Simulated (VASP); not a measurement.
# Sn (Immm) in VASP: further runs

Sn is run at these levels: PBE+D4, PBEsol+D3(BJ); tasks: relaxation of cell and atoms.

All numbers are computed with VASP 6.6.1; they aren't measurements. Logs are shortened: lines on timing, memory, paths and dates and some standing lists are left out, and cuts for length are marked.

## Step 1: The cell of the first run

Symmetry: Immm, No. 71, orthorhombic system. Conventional cell: a = 3.453 Å, b = 3.551 Å, c = 4.677 Å, α = 90.00°, β = 90.00°, γ = 90.00°. Within 4.7 Å of Sn (site symmetry mmm) lie 14 Sn at 3.41 to 4.68 Å.

## Step 2: Relaxation of cell and atoms, PBE+D4

INCAR reads:

```
SYSTEM = Sn
PREC = Accurate
ENCUT = 600
EDIFF = 1E-6
ISMEAR = -1
SIGMA = 0.05
LREAL = .False.
LASPH = .True.
NELM = 100
ALGO = Fast
ISIF = 3
LWAVE = .False.
LCHARG = .False.
GGA = PE
IVDW = 13
IBRION = 2
NSW = 60
EDIFFG = -0.01
```

KPOINTS reads:

```
regular mesh
0
Gamma
  11 11 11
  0 0 0
```

POSCAR reads:

```
Sn
1.0
   -1.7265390000      1.7755470000      2.3383420000
    1.7265390000     -1.7755470000      2.3383420000
    1.7265390000      1.7755470000     -2.3383420000
Sn
1
Direct
    0.0000000000      0.0000000000      0.0000000000
```

Potentials or basis: VASP PAW PBE potentials, release 64 (Sn_d).

The run is started by

```console
> cat potpaw_PBE.64/Sn_d/POTCAR > POTCAR
> mpirun -np 1 vasp_std > vasp.out
```

OUTCAR:

```text
SYSTEM = Sn
   PREC = Accurate
   ENCUT = 600
   EDIFF = 1E-6
   ISMEAR = -1
   LREAL = .False.
   LASPH = .True.
   NELM = 100
   ISIF = 3
   GGA = PE
   IVDW = 13
   IBRION = 2
   NSW = 60
   EDIFFG = -0.01

 ion  position               nearest neighbor table
   1  0.000  0.000  0.000-

  LATTYP: Found a body centered orthorhombic cell.
 ALAT       =     3.4530780000
 B/A-ratio  =     1.0283851103
 C/A-ratio  =     1.3543522620

  Lattice vectors:

 A1 = (  -1.7265390000,   1.7755470000,   2.3383420000)
 A2 = (   1.7265390000,  -1.7755470000,   2.3383420000)
 A3 = (   1.7265390000,   1.7755470000,  -2.3383420000)

Analysis of symmetry for initial positions (statically):
=====================================================================
 Subroutine PRICEL returns:
 Original cell was already a primitive cell.

 Routine SETGRP: Setting up the symmetry group for a
 body centered orthorhombic supercell.

 Subroutine GETGRP returns: Found  8 space group operations
 (whereof  8 operations were pure point group operations)
 out of a pool of  8 trial point group operations.

The static configuration has the point symmetry D_2h.

Analysis of symmetry for dynamics (positions and initial velocities):
=====================================================================
 Subroutine PRICEL returns:
 Original cell was already a primitive cell.

 Routine SETGRP: Setting up the symmetry group for a
 body centered orthorhombic supercell.

 Subroutine GETGRP returns: Found  8 space group operations
 (whereof  8 operations were pure point group operations)
 out of a pool of  8 trial point group operations.

The dynamic configuration has the point symmetry D_2h.

 Subroutine INISYM returns: Found  8 space group operations
 (whereof  8 operations are pure point group operations),
 and found     1 'primitive' translations

----------------------------------------------------------------------------------------

                                     Primitive cell

  volume of cell :      28.6732

  direct lattice vectors                    reciprocal lattice vectors
    -1.726539000  1.775547000  2.338342000     0.000000000  0.281603359  0.213826720
     1.726539000 -1.775547000  2.338342000     0.289596702  0.000000000  0.213826720
     1.726539000  1.775547000 -2.338342000     0.289596702  0.281603359  0.000000000

  length of vectors
     3.406075069  3.406075069  3.406075069     0.353584952  0.359983494  0.403938983

  position of ions in fractional coordinates (direct lattice)
     0.000000000  0.000000000  0.000000000

  ion indices of the primitive-cell ions
   primitive index   ion index
                 1           1

----------------------------------------------------------------------------------------

 KPOINTS: regular mesh

Automatic generation of k-mesh.
 Grid dimensions read from file:
 generate k-points for:   11   11   11

 Generating k-lattice:

  Cartesian coordinates                     Fractional coordinates (reciprocal lattice)
     0.000000000  0.025600305  0.019438793     0.090909091  0.000000000 -0.000000000
     0.026326973  0.000000000  0.019438793     0.000000000  0.090909091  0.000000000
     0.026326973  0.025600305  0.000000000    -0.000000000  0.000000000  0.090909091

  Length of vectors
     0.032144087  0.032725772  0.036721726

  Shift w.r.t. Gamma in fractional coordinates (k-lattice)
     0.000000000  0.000000000  0.000000000

 Subroutine IBZKPT returns following result:
 ===========================================

 Found    216 irreducible k-points:

 Following reciprocal coordinates:
            Coordinates               Weight
  0.000000  0.000000  0.000000      1.000000
  0.090909  0.000000  0.000000      4.000000
  0.181818 -0.000000  0.000000      4.000000
  0.272727  0.000000  0.000000      4.000000
  0.363636 -0.000000  0.000000      4.000000
  0.454545  0.000000  0.000000      4.000000
[... 16 lines left out ...]
  0.454545  0.181818  0.000000      8.000000
 -0.454545  0.181818  0.000000      8.000000
 [... further k-points ...]
   k-points           NKPTS =    216   k-points in BZ     NKDIM =    216   number of bands    NBANDS=     11
   number of dos      NEDOS =    301   number of ions     NIONS =      1
   total plane-waves  NPLWV =  21952
   dimension x,y,z NGX =    28 NGY =   28 NGZ =   28
   dimension x,y,z NGXF=    56 NGYF=   56 NGZF=   56
   ions per type =               1
   NGX,Y,Z   is equivalent  to a cutoff of  13.67, 13.67, 13.67 a.u.
   NGXF,Y,Z  is equivalent  to a cutoff of  27.33, 27.33, 27.33 a.u.
 SYSTEM =  Sn
   PREC   = accura    normal or accurate (medium, high low for compatibility)
   ISTART =      0    job   : 0-new  1-cont  2-samecut
   ICHARG =      2    charge: 1-file 2-atom 10-const
   ISPIN  =      1    spin polarized calculation?
   LNONCOLLINEAR =      F non collinear calculations
   LSORBIT =      F    spin-orbit coupling
   LASPH  =      T    aspherical Exc in radial PAW
   ENCUT  =  600.0 eV  44.10 Ry    6.64 a.u.   6.80  6.80  6.80*2*pi/ulx,y,z
   NELM   =    100;   NELMIN=  2; NELMDL= -5     # of ELM steps
   EDIFF  = 0.1E-05   stopping-criterion for ELM
   LREAL  =      F    real-space projection
   EDIFFG = -.1E-01   stopping-criterion for IOM
   NSW    =     60    number of steps for IOM
   IBRION =      2    ionic relax: 0-MD 1-quasi-New 2-CG
   NFREE  =      1    steps in history (QN), initial steepest desc. (CG)
   ISIF   =      3    stress and relaxation
   ISYM   =      2    0-nonsym 1-usesym 2-fastsym
   POTIM  = 0.5000    time-step for ionic-motion
   TEBEG  =    0.0;   TEEND  =   0.0 temperature during run
   PSTRESS=    0.0 pullay stress
   NELECT =      14.0000    total number of electrons
   NUPDOWN=      -1.0000    fix difference up-down
   EMIN   =  10.00;   EMAX   =-10.00  energy-range for DOS
   EFERMI =   0.00;   METHOD = LEGACY
   ISMEAR =    -1;   SIGMA  =   0.05  broadening in eV -4-tet -1-fermi 0-gaus
   EFERMI_NEDOS =   21; number of points for ismear=-14 and -15
   IALGO  =     68    algorithm
   IMIX   =      4    mixing-type and parameters
     AMIX     =   0.40;   BMIX     =  1.00
     AMIX_MAG =   1.60;   BMIX_MAG =  1.00
  volume/ion in A,a.u.               =      28.67       193.50
  Fermi-wavevector in a.u.,A,eV,Ry     =   1.289116  2.436076 22.610433  1.661820
  Thomas-Fermi vector in A             =   2.421028
   LORBIT       =      0    0 simple, 1 ext, 2 COOP (PROOUT), +10 PAW based schemes
   GGA     = PE    functional components
   LHFCALC =     F    Hartree Fock is set to
   AEXX    =    0.0000 exact exchange contribution
   IVDW    =    13    specifies the selected vdW correction
   LEPSILON=     F    determine dielectric tensor
   LRPA    =     F    only Hartree local field effects (RPA)
 conjugate gradient relaxation of ions
 non-spin polarized calculation
 RMM-DIIS sequential band-by-band and
  energy-cutoff  :      600.00
  volume of cell :       28.67
 maximum number of plane-waves:       971
   NGX = 13   NGY = 13   NGZ = 13

--------------------------------------- Ionic step        1  -------------------------------------------

 number of electron      13.9999998 magnetization

 Free energy of the ion-electron system (eV)
  ---------------------------------------------------
  ext. energy  EPLUGINS =         0.00000000
  ---------------------------------------------------
  free energy    TOTEN  =        -3.78799263 eV

  energy without entropy =       -3.78446085  energy(sigma->0) =       -3.78622674

------------------------ aborting loop because EDIFF is reached ----------------------------------------

  DFT-D4 for vdW energy calculation

  Edisp (eV):   -0.40070

  FORCE on cell =-STRESS in cart. coord.  units (eV):
  Direction    XX          YY          ZZ          XY          YZ          ZX
  --------------------------------------------------------------------------------------
  -------------------------------------------------------------------------------------
  Total      -0.43141    -0.73245    -0.48400    -0.00000     0.00000     0.00000
  in kB     -24.10608   -40.92715   -27.04461    -0.00000     0.00000     0.00000
  external pressure =      -30.69 kB  Pullay stress =        0.00 kB
[... 94 lines left out ...]
  FREE ENERGIE OF THE ION-ELECTRON SYSTEM (eV)
  ---------------------------------------------------
  free  energy   TOTEN  =        -4.2100306647 eV

  energy  without entropy=       -4.2061711162  energy(sigma->0) =       -4.20810089

[... ionic steps 4 to 16 ...]

--------------------------------------- Ionic step       17  -------------------------------------------

 number of electron      14.0000006 magnetization

------------------------ aborting loop because EDIFF is reached ----------------------------------------

  DFT-D4 for vdW energy calculation

  Edisp (eV):   -0.42615
[... 67 lines left out ...]
  energy  without entropy=       -4.2068163121  energy(sigma->0) =       -4.20893865

--------------------------------------- Ionic step       19  -------------------------------------------

 number of electron      14.0000006 magnetization

 Free energy of the ion-electron system (eV)
  ---------------------------------------------------
  ext. energy  EPLUGINS =         0.00000000
  ---------------------------------------------------
  free energy    TOTEN  =        -3.78397311 eV

  energy without entropy =       -3.77971950  energy(sigma->0) =       -3.78184630

 E-fermi :   8.3007     XC(G=0): -10.4296

 val. band max:        8.2894583114   @ k =  -0.1818   0.3636   0.0000
 cond. band min:       8.3336090330   @ k =   0.3636  -0.3636   0.1818
 fundamental gap:      0.0441507216
 Fermi energy:         8.3006841131

 k-point     1 :       0.0000    0.0000    0.0000
  band No.  band energies     occupation
      1     -13.2570      2.00000
      2     -13.2569      2.00000
      3     -13.2335      2.00000
      4     -13.1836      2.00000
      5     -13.1541      2.00000
      6      -2.9248      2.00000
      7      16.0957      0.00000
      8      16.1699      0.00000
      9      16.1704      0.00000
     10      18.9558      0.00000
     11      20.2019      0.00000
[... 309 lines left out ...]
 k-point    24 :      -0.4545    0.1818    0.0000
  band No.  band energies     occupation
      1     -13.2724      2.00000
      2     -13.2222      2.00000
      3     -13.1881      2.00000
      4     -13.1364      2.00000
      5     -13.0874      2.00000
      6       0.8077      2.00000
      7       5.9433      2.00000
      8      10.9852      0.00000
      9      12.5640      0.00000
     10      15.7650      0.00000
     11      21.0817      0.00000

 [... further k-points ...]

------------------------ aborting loop because EDIFF is reached ----------------------------------------

  DFT-D4 for vdW energy calculation

  Edisp (eV):   -0.42710

  FORCE on cell =-STRESS in cart. coord.  units (eV):
  Direction    XX          YY          ZZ          XY          YZ          ZX
  --------------------------------------------------------------------------------------
  -------------------------------------------------------------------------------------
  Total       0.00187     0.00169    -0.00417     0.00000     0.00000     0.00000
  in kB       0.11210     0.10093    -0.24952     0.00000     0.00000     0.00000
  external pressure =       -0.01 kB  Pullay stress =        0.00 kB
[... 16 lines left out ...]
  FREE ENERGIE OF THE ION-ELECTRON SYSTEM (eV)
  ---------------------------------------------------
  free  energy   TOTEN  =        -4.2110753208 eV

  energy  without entropy=       -4.2068217183  energy(sigma->0) =       -4.20894852

 reached required accuracy - stopping structural energy minimisation
```

It took 11 min on 1 thread of Intel Xeon Platinum 8259CL at 2.50GHz (Skylake/Cascade Lake), shared host; peak memory 0.25 GiB.

Results:

* Free energy: -4.2111 eV
* Relaxed volume: 26.79 Å³/atom
* Relaxed cell: a = 3.339 Å, b = 3.339 Å, c = 3.339 Å, α = 118.75°, β = 118.75°, γ = 92.18°
* Space group after relaxing (to 0.1 Å): I4/mmm (No. 139)
* Energy gained by relaxing: 22.4 meV/atom
* Ionic steps: 19
* Pressure after relaxing: 0.0 GPa
* Band gap on the k mesh: zero (bands 7 and 8 overlap by 9.71 eV)
* Dispersion energy per atom: -0.427 eV

The path:
| step | energy change (eV) | largest force (eV/Å) | pressure (GPa) | volume (Å³) |
| --- | --- | --- | --- | --- |
| 1 | 0.0000 | 0.0000 | -3.07 | 28.67 |
| 2 | -0.0208 | 0.0000 | 0.66 | 26.45 |
| 3 | -0.0213 | 0.0000 | 0.22 | 26.71 |
| 4 | -0.0213 | 0.0000 | 0.07 | 26.77 |
| 5 | -0.0221 | 0.0000 | 0.01 | 26.79 |
| 6 | -0.0223 | 0.0000 | -0.04 | 26.82 |
| 7 | -0.0223 | 0.0000 | -0.02 | 26.82 |
| 8 | -0.0223 | 0.0000 | -0.02 | 26.81 |
| 9 | -0.0223 | 0.0000 | -0.02 | 26.82 |
| 10 | -0.0223 | 0.0000 | 0.08 | 26.80 |
| 11 | -0.0224 | 0.0000 | 0.03 | 26.78 |
| 12 | -0.0223 | 0.0000 | 0.12 | 26.74 |
| 13 | -0.0224 | 0.0000 | 0.09 | 26.77 |
| 14 | -0.0224 | 0.0000 | 0.07 | 26.85 |
| 15 | -0.0222 | 0.0000 | -0.06 | 26.94 |
| 16 | -0.0223 | 0.0000 | -0.25 | 26.88 |
| 17 | -0.0224 | 0.0000 | -0.09 | 26.86 |
| 18 | -0.0224 | 0.0000 | -0.06 | 26.85 |
| 19 | -0.0224 | 0.0000 | 0.00 | 26.79 |

Final structure:
```cif
data_structure
_symmetry_space_group_name_H-M 'P 1'
_symmetry_Int_Tables_number 1
_cell_length_a 3.3387
_cell_length_b 3.3387
_cell_length_c 3.3387
_cell_angle_alpha 118.751
_cell_angle_beta 118.749
_cell_angle_gamma 92.179
_cell_volume 26.79
loop_
_atom_site_label
_atom_site_type_symbol
_atom_site_fract_x
_atom_site_fract_y
_atom_site_fract_z
_atom_site_occupancy
Sn1 Sn 0.00000 0.00000 0.00000 1
```

Caveat: spin-orbit coupling is left out, which moves the levels of the heavy elements.

## Step 3: Relaxation of cell and atoms, PBEsol+D3(BJ)

INCAR reads:

```
SYSTEM = Sn
PREC = Accurate
ENCUT = 600
EDIFF = 1E-7
ISMEAR = -1
SIGMA = 0.05
LREAL = .FALSE.
LASPH = .TRUE.
NELM = 60
ALGO = Fast
ISIF = 3
LWAVE = .FALSE.
LCHARG = .FALSE.
GGA = PS
IVDW = 12
IBRION = 2
NSW = 60
EDIFFG = -0.01
```

KPOINTS reads:

```
Automatic mesh
0
G
  11 11 11
  0 0 0
```

POSCAR is that of step 2.

Potentials or basis: VASP PAW PBE potentials, release 64 (Sn_d).

The run is started by

```console
> cat potpaw_PBE.64/Sn_d/POTCAR > POTCAR
> mpirun -np 1 vasp_std > vasp.out
```

Wall time 9.6 min (1 thread of Intel Xeon Platinum 8259CL at 2.50GHz (Skylake/Cascade Lake), shared host); peak memory 0.25 GiB.

It converged, with:

```
Free energy                           : -4.6499 eV
Relaxed volume                        : 25.40 Å³/atom
Relaxed cell                          : a = 3.280 Å, b = 3.280 Å, c = 3.280 Å, α = 118.73°, β = 118.72°, γ = 92.23°
Space group after relaxing (to 0.1 Å) : I4/mmm (No. 139)
Energy gained by relaxing             : 68.5 meV/atom
Ionic steps                           : 15
Pressure after relaxing               : 0.0 GPa
Band gap on the k mesh                : zero (bands 7 and 8 overlap by 10.28 eV)
Dispersion energy per atom            : -0.418 eV
```

Step by step:
```csv
step,energy change (eV),largest force (eV/Å),pressure (GPa),volume (Å³)
1,0.0000,0.0000,-5.78,28.67
2,-0.0626,0.0000,2.08,24.59
3,-0.0673,0.0000,0.11,25.35
4,-0.0673,0.0000,-0.03,25.42
5,-0.0682,0.0000,-0.06,25.42
6,-0.0683,0.0000,-0.08,25.43
7,-0.0683,0.0000,-0.10,25.43
8,-0.0684,0.0000,0.00,25.37
9,-0.0684,0.0000,0.13,25.32
10,-0.0684,0.0000,0.16,25.34
11,-0.0684,0.0000,0.10,25.36
12,-0.0684,0.0000,0.08,25.36
13,-0.0685,0.0000,0.05,25.37
14,-0.0685,0.0000,0.04,25.37
15,-0.0685,0.0000,0.02,25.40
```

Final structure:
```xyz
1
Lattice="-1.6713 1.6714 2.2735 1.6713 -1.6714 2.2735 1.6713 1.6714 -2.2735" Properties=species:S:1:pos:R:3 pbc="T T T"
Sn    0.0000    0.0000    4.5470
```

Levels at points of the mesh, in eV from the Fermi level:
```
           k point  band 3  band 4  band 5  band 6  band 7  band 8  band 9  band 10  band 11
(0.00, 0.00, 0.00)  -21.43  -21.37  -21.34  -11.63    8.23    8.32    8.32    10.74    12.28
```

Caveat: the PAW data sets were made with another functional, which shifts forces and pressure a little; spin-orbit coupling is left out, which moves the levels of the heavy elements.

The gap in the log of VASP goes by the Fermi energy; the results here count the filled bands.